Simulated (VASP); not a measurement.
A run of VASP 6.6.1:

INCAR

```
PREC = Accurate ; ENCUT = 520
EDIFF = 1E-6 ; ISMEAR = -1
SIGMA = 0.03 ; LREAL = False
LASPH = True ; NELM = 80
ALGO = Normal ; ISIF = 2
LWAVE = False ; LCHARG = False
GGA = PS ; NBANDS = 24
```

The input KPOINTS:

```
regular mesh
0
Gamma
  10 10 11
```

Contents of POSCAR:

```
LaHg2
1.0
    4.9434129724      0.0000000000      0.0000000000
   -2.4717064862      4.2811212154      0.0000000000
    0.0000000000      0.0000000000      3.6377925510
La Hg
1 2
Direct
    0.0000000000      0.0000000000      0.0000000000
    0.3333333333      0.6666666667      0.4500000000
    0.6666666667      0.3333333333      0.5500000000
```

Potentials or basis: VASP PAW PBE potentials, release 64 (La, Hg).

Run with:

```sh
$ cat potpaw_PBE.64/La/POTCAR potpaw_PBE.64/Hg/POTCAR > POTCAR
$ mpirun -np 1 vasp_std > vasp.out
```

Hardware: 1 thread of Intel(R) Xeon(R) 6975P-C (Granite Rapids), on a shared host.

Task: How long does it take, and how much memory?

Result: Run time: 2.3 min on 1 thread of Intel(R) Xeon(R) 6975P-C (Granite Rapids), with other jobs on the host, peak memory 0.38 GiB. Counts: scf iterations 15, k points 124.
